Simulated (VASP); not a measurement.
# BI4 (P-43m) in VASP: single point with r2SCAN

Aim: the single point of BI4 with r2SCAN.

Everything below comes from runs of VASP 6.6.1. Logs are shortened: lines on timing, memory, paths and dates and some standing lists are left out, and cuts for length are marked.

## (1) The cell of the first run

The structure is cubic, space group P-43m (No. 215). Conventional cell: a = 5.882 Å, b = 5.882 Å, c = 5.882 Å, α = 90.00°, β = 90.00°, γ = 90.00°. Within 3.4 Å of B (site symmetry -43m) lie 4 I at 2.55 Å. Within 3.4 Å of I (site symmetry 3m) lie 1 B at 2.55 Å.

## (2) Single point, r2SCAN

POSCAR

```
BI4
1.0
    5.8816220000      0.0000000000      0.0000000000
    0.0000000000      5.8816220000      0.0000000000
    0.0000000000      0.0000000000      5.8816220000
B I
1 4
Direct
    0.0000000000      0.0000000000      0.0000000000
    0.2500000000      0.2500000000      0.2500000000
    0.7500000000      0.7500000000      0.2500000000
    0.2500000000      0.7500000000      0.7500000000
    0.7500000000      0.2500000000      0.7500000000
```

INCAR.step1

```
SYSTEM = BI4
PREC = Accurate
ENCUT = 520
ISMEAR = -5
SIGMA = 0.1
LREAL = .FALSE.
LASPH = .TRUE.
NELM = 80
NBANDS = 24
GGA = PE
ALGO = Normal
EDIFF = 1E-4
LWAVE = .TRUE.
LCHARG = .FALSE.
```

INCAR.step2

```
SYSTEM = BI4
PREC = Accurate
ENCUT = 520
EDIFF = 1E-6
ISMEAR = -5
SIGMA = 0.1
LREAL = .FALSE.
LASPH = .TRUE.
NELM = 80
ALGO = Normal
ISIF = 2
LWAVE = .FALSE.
LCHARG = .TRUE.
METAGGA = R2SCAN
LMIXTAU = .TRUE.
LELF = .TRUE.
LVHAR = .TRUE.
NBANDS = 24
ISTART = 1
```

KPOINTS

```
Automatic mesh
0
G
  6 6 6
  0 0 0
```

Potentials or basis: VASP PAW PBE potentials, release 64 (B, I).

Run with:

```console
cat potpaw_PBE.64/B/POTCAR potpaw_PBE.64/I/POTCAR > POTCAR
cp INCAR.step1 INCAR
mpirun -np 1 vasp_std > vasp.out
cp INCAR.step2 INCAR
mpirun -np 1 vasp_std > vasp.out
```

OUTCAR:

```text
SYSTEM = BI4
   PREC = Accurate
   ENCUT = 520
   EDIFF = 1E-6
   ISMEAR = -5
   LREAL = .FALSE.
   LASPH = .TRUE.
   NELM = 80
   ISIF = 2
   METAGGA = R2SCAN
   ISTART = 1

 ion  position               nearest neighbor table
   1  0.000  0.000  0.000-   2 2.55   3 2.55   4 2.55   5 2.55
   2  0.250  0.250  0.250-   1 2.55
   3  0.750  0.750  0.250-   1 2.55
   4  0.250  0.750  0.750-   1 2.55
   5  0.750  0.250  0.750-   1 2.55

  LATTYP: Found a simple cubic cell.
 ALAT       =     5.8816220000

  Lattice vectors:

 A1 = (   5.8816220000,   0.0000000000,   0.0000000000)
 A2 = (   0.0000000000,   5.8816220000,   0.0000000000)
 A3 = (   0.0000000000,   0.0000000000,   5.8816220000)

Analysis of symmetry for initial positions (statically):
=====================================================================
 Subroutine PRICEL returns:
 Original cell was already a primitive cell.

 Routine SETGRP: Setting up the symmetry group for a
 simple cubic supercell.

 Subroutine GETGRP returns: Found 24 space group operations
 (whereof 24 operations were pure point group operations)
 out of a pool of 48 trial point group operations.

The static configuration has the point symmetry T_d .

Analysis of symmetry for dynamics (positions and initial velocities):
=====================================================================
 Subroutine PRICEL returns:
 Original cell was already a primitive cell.

 Routine SETGRP: Setting up the symmetry group for a
 simple cubic supercell.

 Subroutine GETGRP returns: Found 24 space group operations
 (whereof 24 operations were pure point group operations)
 out of a pool of 48 trial point group operations.

The dynamic configuration has the point symmetry T_d .

 Subroutine INISYM returns: Found 24 space group operations
 (whereof 24 operations are pure point group operations),
 and found     1 'primitive' translations

----------------------------------------------------------------------------------------

                                     Primitive cell

  volume of cell :     203.4658

  direct lattice vectors                    reciprocal lattice vectors
     5.881622000  0.000000000  0.000000000     0.170021127  0.000000000  0.000000000
     0.000000000  5.881622000  0.000000000     0.000000000  0.170021127  0.000000000
     0.000000000  0.000000000  5.881622000     0.000000000  0.000000000  0.170021127

  length of vectors
     5.881622000  5.881622000  5.881622000     0.170021127  0.170021127  0.170021127

  position of ions in fractional coordinates (direct lattice)
     0.000000000  0.000000000  0.000000000
     0.250000000  0.250000000  0.250000000
     0.750000000  0.750000000  0.250000000
     0.250000000  0.750000000  0.750000000
     0.750000000  0.250000000  0.750000000

  ion indices of the primitive-cell ions
   primitive index   ion index
                 1           1
                 2           2
                 3           3
                 4           4
                 5           5

----------------------------------------------------------------------------------------

 KPOINTS: Automatic mesh

Automatic generation of k-mesh.
 Grid dimensions read from file:
 generate k-points for:    6    6    6

 Generating k-lattice:

  Cartesian coordinates                     Fractional coordinates (reciprocal lattice)
     0.028336854  0.000000000  0.000000000     0.166666667  0.000000000  0.000000000
     0.000000000  0.028336854  0.000000000     0.000000000  0.166666667  0.000000000
     0.000000000  0.000000000  0.028336854     0.000000000  0.000000000  0.166666667

  Length of vectors
     0.028336854  0.028336854  0.028336854

  Shift w.r.t. Gamma in fractional coordinates (k-lattice)
     0.000000000  0.000000000  0.000000000

 TETIRR: Found    104 inequivalent tetrahedra from     1296

 Subroutine IBZKPT returns following result:
 ===========================================

 Found     20 irreducible k-points:

 Following reciprocal coordinates:
            Coordinates               Weight
  0.000000  0.000000  0.000000      1.000000
  0.166667  0.000000  0.000000      6.000000
  0.333333  0.000000  0.000000      6.000000
  0.500000  0.000000  0.000000      3.000000
  0.166667  0.166667  0.000000     12.000000
  0.333333  0.166667  0.000000     24.000000
[... 12 lines left out ...]
  0.500000  0.500000  0.333333      6.000000
  0.500000  0.500000  0.500000      1.000000
   k-points           NKPTS =     20   k-points in BZ     NKDIM =     20   number of bands    NBANDS=     24
   number of dos      NEDOS =    301   number of ions     NIONS =      5
   total plane-waves  NPLWV = 110592
   dimension x,y,z NGX =    48 NGY =   48 NGZ =   48
   dimension x,y,z NGXF=    96 NGYF=   96 NGZF=   96
   ions per type =               1   4
   NGX,Y,Z   is equivalent  to a cutoff of  13.57, 13.57, 13.57 a.u.
   NGXF,Y,Z  is equivalent  to a cutoff of  27.13, 27.13, 27.13 a.u.
 SYSTEM =  BI4
   PREC   = accura    normal or accurate (medium, high low for compatibility)
   ISTART =      1    job   : 0-new  1-cont  2-samecut
   ICHARG =      0    charge: 1-file 2-atom 10-const
   ISPIN  =      1    spin polarized calculation?
   LNONCOLLINEAR =      F non collinear calculations
   LSORBIT =      F    spin-orbit coupling
   LASPH  =      T    aspherical Exc in radial PAW
   ENCUT  =  520.0 eV  38.22 Ry    6.18 a.u.  10.94 10.94 10.94*2*pi/ulx,y,z
   NELM   =     80;   NELMIN=  2; NELMDL=  0     # of ELM steps
   EDIFF  = 0.1E-05   stopping-criterion for ELM
   LREAL  =      F    real-space projection
   EDIFFG = 0.1E-04   stopping-criterion for IOM
   NSW    =      0    number of steps for IOM
   IBRION =     -1    ionic relax: 0-MD 1-quasi-New 2-CG
   NFREE  =      0    steps in history (QN), initial steepest desc. (CG)
   ISIF   =      2    stress and relaxation
   ISYM   =      2    0-nonsym 1-usesym 2-fastsym
   POTIM  = 0.5000    time-step for ionic-motion
   TEBEG  =    0.0;   TEEND  =   0.0 temperature during run
   PSTRESS=    0.0 pullay stress
   NELECT =      31.0000    total number of electrons
   NUPDOWN=      -1.0000    fix difference up-down
   EMIN   =  10.00;   EMAX   =-10.00  energy-range for DOS
   EFERMI =   0.00;   METHOD = LEGACY
   ISMEAR =    -5;   SIGMA  =   0.10  broadening in eV -4-tet -1-fermi 0-gaus
   EFERMI_NEDOS =   21; number of points for ismear=-14 and -15
   IALGO  =     38    algorithm
   IMIX   =      4    mixing-type and parameters
     AMIX     =   0.40;   BMIX     =  1.00
     AMIX_MAG =   1.60;   BMIX_MAG =  1.00
  volume/ion in A,a.u.               =      40.69       274.61
  Fermi-wavevector in a.u.,A,eV,Ry     =   0.874376  1.652331 10.402111  0.764534
  Thomas-Fermi vector in A             =   1.993898
   LORBIT       =      0    0 simple, 1 ext, 2 COOP (PROOUT), +10 PAW based schemes
   METAGGA = R2SCAN    functional components
   LHFCALC =     F    Hartree Fock is set to
   AEXX    =    0.0000 exact exchange contribution
   IVDW    =     0    specifies the selected vdW correction
   LEPSILON=     F    determine dielectric tensor
   LRPA    =     F    only Hartree local field effects (RPA)
 non-spin polarized calculation
 Fermi weights with tetrahedron method with Bloechl corrections
  energy-cutoff  :      520.00
  volume of cell :      203.47
 maximum number of plane-waves:      5522
 NGX is ok and might be reduce to    48

 number of electron      30.9999995 magnetization

 Free energy of the ion-electron system (eV)
  ---------------------------------------------------
  ext. energy  EPLUGINS =         0.00000000
  ---------------------------------------------------
  free energy    TOTEN  =      -103.61471535 eV

  energy without entropy =     -103.61471535  energy(sigma->0) =     -103.61471535

 E-fermi :   1.0099     XC(G=0):  -8.1201

 val. band max:        1.2107994566   @ k =   0.0000   0.0000   0.0000
 cond. band min:       1.0325344827   @ k =   0.5000   0.5000   0.0000
 fundamental gap:     -0.1782649739
 Fermi energy:         1.0099362684

 k-point     1 :       0.0000    0.0000    0.0000
  band No.  band energies     occupation
      1     -11.5849      2.00000
      2     -10.5783      2.00000
      3     -10.5783      2.00000
      4     -10.5783      2.00000
      5      -5.1016      2.00000
      6      -1.3386      2.00000
[... 16 lines left out ...]
     23       7.9558      0.00000
     24       8.0972      0.00000

 k-point     2 :       0.1667    0.0000    0.0000
  band No.  band energies     occupation
      1     -11.5348      2.00000
      2     -10.6517      2.00000
      3     -10.5767      2.00000
      4     -10.5767      2.00000
      5      -5.0303      2.00000
      6      -1.5134      2.00000
[... 16 lines left out ...]
     23       8.1818      0.00000
     24       8.2367      0.00000

 k-point     3 :       0.3333    0.0000    0.0000
  band No.  band energies     occupation
      1     -11.4005      2.00000
      2     -10.8311      2.00000
      3     -10.5733      2.00000
      4     -10.5733      2.00000
      5      -4.8782      2.00000
      6      -1.8256      2.00000
[... 16 lines left out ...]
     23       8.5536      0.00000
     24       8.5536      0.00000

 k-point     4 :       0.5000    0.0000    0.0000
  band No.  band energies     occupation
      1     -11.2861      2.00000
      2     -10.9674      2.00000
      3     -10.5717      2.00000
      4     -10.5717      2.00000
      5      -4.7960      2.00000
      6      -1.9771      2.00000
[... 16 lines left out ...]
     23       8.7450      0.00000
     24       8.8121      0.00000

 k-point     5 :       0.1667    0.1667    0.0000
  band No.  band energies     occupation
      1     -11.4869      2.00000
      2     -10.6607      2.00000
      3     -10.6289      2.00000
      4     -10.5793      2.00000
      5      -4.9744      2.00000
      6      -1.6525      2.00000
[... 16 lines left out ...]
     23       8.3267      0.00000
     24       8.3428      0.00000

 k-point     6 :       0.3333    0.1667    0.0000
  band No.  band energies     occupation
      1     -11.3593      2.00000
      2     -10.8154      2.00000
      3     -10.6246      2.00000
      4     -10.5878      2.00000
      5      -4.8571      2.00000
      6      -1.9155      2.00000
[... 16 lines left out ...]
     23       8.6986      0.00000
     24       8.8330      0.00000
[... 271 lines left out ...]
 k-point    17 :       0.3333    0.3333    0.3333
  band No.  band energies     occupation
      1     -11.1553      2.00000
      2     -10.7986      2.00000
      3     -10.7176      2.00000
      4     -10.7176      2.00000
      5      -4.9603      2.00000
      6      -1.9685      2.00000
[... 16 lines left out ...]
     23       8.8588      0.00000
     24       9.7292      0.00000

 k-point    18 :       0.5000    0.3333    0.3333
  band No.  band energies     occupation
      1     -11.1099      2.00000
      2     -10.8131      2.00000
      3     -10.7461      2.00000
      4     -10.7148      2.00000
      5      -5.0038      2.00000
      6      -2.0585      2.00000
[... 16 lines left out ...]
     23       8.9475      0.00000
     24       9.4682      0.00000

 k-point    19 :       0.5000    0.5000    0.3333
  band No.  band energies     occupation
      1     -11.0866      2.00000
      2     -10.7633      2.00000
      3     -10.7633      2.00000
      4     -10.7610      2.00000
      5      -5.0655      2.00000
      6      -2.1591      2.00000
[... 16 lines left out ...]
     23       8.5395      0.00000
     24       9.7546      0.00000

 k-point    20 :       0.5000    0.5000    0.5000
  band No.  band energies     occupation
      1     -11.0788      2.00000
      2     -10.7602      2.00000
      3     -10.7602      2.00000
      4     -10.7602      2.00000
      5      -5.1444      2.00000
      6      -2.1916      2.00000
[... 16 lines left out ...]
     23       8.2542      0.00000
     24      10.0862      0.00000

------------------------ aborting loop because EDIFF is reached ----------------------------------------

  FORCE on cell =-STRESS in cart. coord.  units (eV):
  Direction    XX          YY          ZZ          XY          YZ          ZX
  --------------------------------------------------------------------------------------
  -------------------------------------------------------------------------------------
  Total       -7.0459608     -7.0459608     -7.0459608      0.0000000      0.0000000      0.0000000
  in kB      -55.4829414    -55.4829414    -55.4829414      0.0000000      0.0000000      0.0000000
  external PRESSURE =     -55.4829414 kB  Pullay stress =       0.0000000 kB

 VOLUME and BASIS-vectors are now :
 -----------------------------------------------------------------------------
  energy-cutoff  :      520.00
  volume of cell :      203.47
      direct lattice vectors                 reciprocal lattice vectors
     5.881622000  0.000000000  0.000000000     0.170021127  0.000000000  0.000000000
     0.000000000  5.881622000  0.000000000     0.000000000  0.170021127  0.000000000
     0.000000000  0.000000000  5.881622000     0.000000000  0.000000000  0.170021127

 POSITION                                       TOTAL-FORCE (eV/Angst)
 -----------------------------------------------------------------------------------
      0.00000      0.00000      0.00000        -0.000000      0.000000     -0.000000
      1.47041      1.47041      1.47041        -1.137859     -1.137859     -1.137859
      4.41122      4.41122      1.47041         1.137859      1.137859     -1.137859
      1.47041      4.41122      4.41122        -1.137859      1.137859      1.137859
      4.41122      1.47041      4.41122         1.137859     -1.137859      1.137859
 -----------------------------------------------------------------------------------
    total drift:                               -0.000000     -0.000000      0.000000

  FREE ENERGIE OF THE ION-ELECTRON SYSTEM (eV)
  ---------------------------------------------------
  free  energy   TOTEN  =      -103.6147153483 eV

  energy  without entropy=     -103.6147153483  energy(sigma->0) =     -103.61471535
```

It took 14 min on 1 thread of AMD EPYC 7R43 (Zen 3), shared host; peak memory 0.35 GiB.

Results:

```yaml
Free_energy: -103.6147 eV
Pressure: -5.5 GPa
Band_gap_on_the_k_mesh: zero (an odd number of electrons rules out a gap without spin polarisation)
```

Levels at points of the mesh, in eV from the Fermi level:
```
           k point  band 11  band 12  band 13  band 14  band 15  band 16  band 17  band 18  band 19  band 20
(0.00, 0.00, 0.00)    -0.67    -0.67    -0.67     0.20     0.20     0.20     1.02     3.89     3.89     3.89
(0.50, 0.00, 0.00)    -1.36    -1.32    -0.53    -0.53    -0.28    -0.28     2.28     3.48     4.77     4.77
(0.50, 0.50, 0.00)    -1.41    -1.14    -0.45    -0.45    -0.06     0.02     2.33     3.72     4.59     4.59
(0.50, 0.50, 0.50)    -1.12    -0.05    -0.05     0.04     0.04     0.04     0.94     4.24     4.24     4.24
```

Caveat: the cell stands under tension; the PAW data sets were made with another functional, which shifts forces and pressure a little; spin-orbit coupling is left out, which moves the levels of the heavy elements; an odd number of electrons without spin polarisation forces a metal; a magnetic or distorted state may lie lower; tetrahedron occupations give inexact forces and stress in metals.
